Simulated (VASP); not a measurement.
Hf6TiO16 (a cell with a defect), 23 atoms in the cell. The cell holds a defect, 23 atoms: a = 7.471 Å, b = 6.784 Å, c = 7.336 Å, α = 63.75°, β = 65.72°, γ = 61.72°. 

```yaml
Program: VASP 6.6.1
Task: single point
Functional: PBE0
Potentials_or_basis: VASP PAW PBE potentials, release 64 (Hf_pv, Ti_sv, O)
Cutoff: 520 eV
k_mesh: 1 × 1 × 1
Occupations: fermi-dirac, width 0.01 eV
Spin: no spin polarisation
Dipole_correction: no
Grid_for_exact_exchange_PRECFOCK: Fast
Charge: -4
Further_INCAR_settings: ALGO = Normal; EDIFF = 1e-06; NBANDS = 101; NELECT = 172.0
Share_of_exact_exchange: 0.25
```

Potentials or basis: VASP PAW PBE potentials, release 64 (Hf_pv, Ti_sv, O).

The run is started by

```sh
$ cat potpaw_PBE.64/Hf_pv/POTCAR potpaw_PBE.64/Ti_sv/POTCAR potpaw_PBE.64/O/POTCAR > POTCAR
$ cp INCAR.step1 INCAR
$ mpirun -np 1 vasp_gam > vasp.out
$ cp INCAR.step2 INCAR
$ mpirun -np 1 vasp_gam > vasp.out
```

Hardware: 1 thread of Intel Xeon 8481C, on a shared host.

How long does it take, and how much memory?

It took 5.3 min on 1 thread of Intel Xeon 8481C (shared host), peak memory 0.46 GiB. Counts: k points 1.
